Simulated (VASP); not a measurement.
# Au3C: single point with PBEsol

System: Au3C, a slab with vacuum.

```
Au C
1.0
     2.88773    0.00000    0.00000
     0.00000    2.88773    0.00000
     0.00000    0.00000   19.53294
Au C
3 1
Direct
  0.50000 0.50000 0.20478
  0.00000 0.00000 0.30802
  0.65969 0.65969 0.44186
  0.16667 0.16667 0.41310
```

* Program: VASP 6.6.1
* Task: single point
* Functional: PBEsol
* Potentials or basis: VASP PAW PBE potentials, release 64 (Au, C)
* Cutoff: 520 eV
* k mesh: 9 × 9 × 1
* Occupations: gaussian, width 0.1 eV
* Spin: no spin polarisation

```json
{
  "Largest force": "0.520 eV/Å",
  "Band gap on the k mesh": "zero (an odd number of electrons rules out a gap without spin polarisation)"
}
```

Forces on the atoms (eV/Å):
```
Au   0.107  0.107 -0.045
Au   0.276  0.276  0.063
Au  -0.015 -0.015 -0.006
C   -0.367 -0.367 -0.013
```

Levels at points of the mesh, in eV from the Fermi level:
```tsv
k point	band 14	band 15	band 16	band 17	band 18	band 19	band 20	band 21	band 22	band 23
(0.00, 0.00, 0.00)	-2.73	-2.48	-2.00	-1.92	-1.74	-0.25	0.52	0.60	3.27	4.82
```

Wall time 3.3 min on 1 thread of AMD EPYC 7R13 Processor (Zen 3), on a shared host, peak memory 0.29 GiB.

Caveat: the PAW data sets were made with another functional, which shifts forces and pressure a little; spin-orbit coupling is left out, which moves the levels of the heavy elements.
